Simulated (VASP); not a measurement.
Set up this calculation in VASP 6.6.1, as the native input.

* Task: single point
* Functional: HSE06
* Potentials or basis: VASP PAW PBE potentials, release 64 (Zn)
* Cutoff: 520 eV
* k mesh: 8 × 8 × 8
* Occupations: fermi-dirac, width 0.05 eV
* Spin: no spin polarisation
* Dipole correction: no
* Grid for exact exchange (PRECFOCK): Normal
* Further INCAR settings: ALGO = Normal; EDIFF = 1e-06; NBANDS = 12
* Share of exact exchange: 0.25
* Screening parameter: 0.2079 1/Å

Zn:

```
Zn
1.0
     0.00000    1.99063    1.99063
     1.99063    0.00000    1.99063
     1.99063    1.99063    0.00000
Zn
1
Direct
  0.00000 0.00000 0.00000
```

This isn't the form of Zn at room conditions, which is hcp.

These files were run (other wordings do the same):

POSCAR

```
Zn
1.0
    0.0000000000      1.9906312808      1.9906312808
    1.9906312808      0.0000000000      1.9906312808
    1.9906312808      1.9906312808      0.0000000000
Zn
1
Direct
    0.0000000000      0.0000000000      0.0000000000
```

INCAR.step1

```
SYSTEM = Zn
PREC = Accurate ; ENCUT = 520
EDIFF = 1E-5 ; ISMEAR = -1
SIGMA = 0.05 ; LREAL = .FALSE.
LASPH = .TRUE. ; NELM = 60
ALGO = Normal ; ISIF = 2
LWAVE = .TRUE. ; NBANDS = 12
GGA = PE
```

INCAR.step2

```
SYSTEM = Zn
PREC = Accurate ; ENCUT = 520
EDIFF = 1E-6 ; ISMEAR = -1
SIGMA = 0.05 ; LREAL = .FALSE.
LASPH = .TRUE. ; NELM = 60
ALGO = Normal ; ISIF = 2
LWAVE = .FALSE. ; LCHARG = .TRUE.
GGA = PE ; LHFCALC = .TRUE.
HFSCREEN = 0.2079 ; PRECFOCK = Normal
LELF = .TRUE. ; LVHAR = .TRUE.
NBANDS = 12 ; ISTART = 1
```

KPOINTS

```
Automatic mesh
0
G
  8 8 8
  0 0 0
```

Potentials or basis: VASP PAW PBE potentials, release 64 (Zn).

The run is started by

```console
$ cat potpaw_PBE.64/Zn/POTCAR > POTCAR
$ cp INCAR.step1 INCAR
$ mpirun -np 1 vasp_std > vasp.out
$ cp INCAR.step2 INCAR
$ mpirun -np 1 vasp_std > vasp.out
```

Results of the run:

The pressure is -2.1 GPa and the band gap on the k mesh is zero (bands 6 and 7 overlap by 3.99 eV).

Caveat: the PAW data sets were made with another functional, which shifts forces and pressure a little.

Wall time 18 min on 1 thread of AMD EPYC 9R45 96-Core Processor (Zen 5), with other jobs on the host, peak memory 0.22 GiB.
